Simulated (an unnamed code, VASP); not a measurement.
## BeS3 in VASP and in the unnamed code

```xyz
4
Lattice="0.0000 3.0495 3.0495 3.0495 0.0000 3.0495 3.0495 3.0495 0.0000" Properties=species:S:1:pos:R:3 pbc="T T T"
Be    0.0000    0.0000    0.0000
S     3.0495    3.0495    3.0495
S     1.5247    1.5247    1.5247
S     4.5742    4.5742    4.5742
```

Alike in both runs: functional PBE; k mesh 4 × 4 × 4; occupations gaussian, width 0.1 eV; no spin polarisation.

The unnamed code relaxed the structure, and its values are those at the end. VASP's run is a single point on that final structure, the one shown.

|  | VASP | unnamed code |
| --- | --- | --- |
| version | VASP 6.6.1 | unnamed code |
| potentials or method | VASP PAW PBE potentials, release 64 (Be, S), cutoff 600 eV | scalar-relativistic, plane waves, PAW |
| valence electrons in the cell | 20 | 20 |

The unnamed code gave:

| Quantity | Value |
| --- | --- |
| gap on the k mesh at the Fermi level (eV) | none |
| pressure (GPa) | 0.0 |

What did VASP give for the same quantities?

gap on the k mesh at the Fermi level (eV): none; pressure (GPa): -0.1.

A gap of «none» marks a metal or a gap that the smearing closes.

The k mesh is coarse, so the values compare programs but aren't converged.

Cost of the runs:

|  | VASP | unnamed code |
| --- | --- | --- |
| wall time | not given | 5.2 s |
| run on | 1 core | 1 thread |
| processor | Intel Xeon 8259CL | Intel Xeon Platinum 8488C (Sapphire Rapids) |
| launch command | `mpirun -np 1 vasp_std > vasp.out` | `dft run input.yaml --threads 1 --pin off --max-ram 2560MiB --backend cpu --events-out ev --progress --plain --runs-dir out` |

Each run was timed once on a shared host, so it is rough. The unnamed code's time covers its whole relaxation, of 6 steps. The unnamed code was a development build.
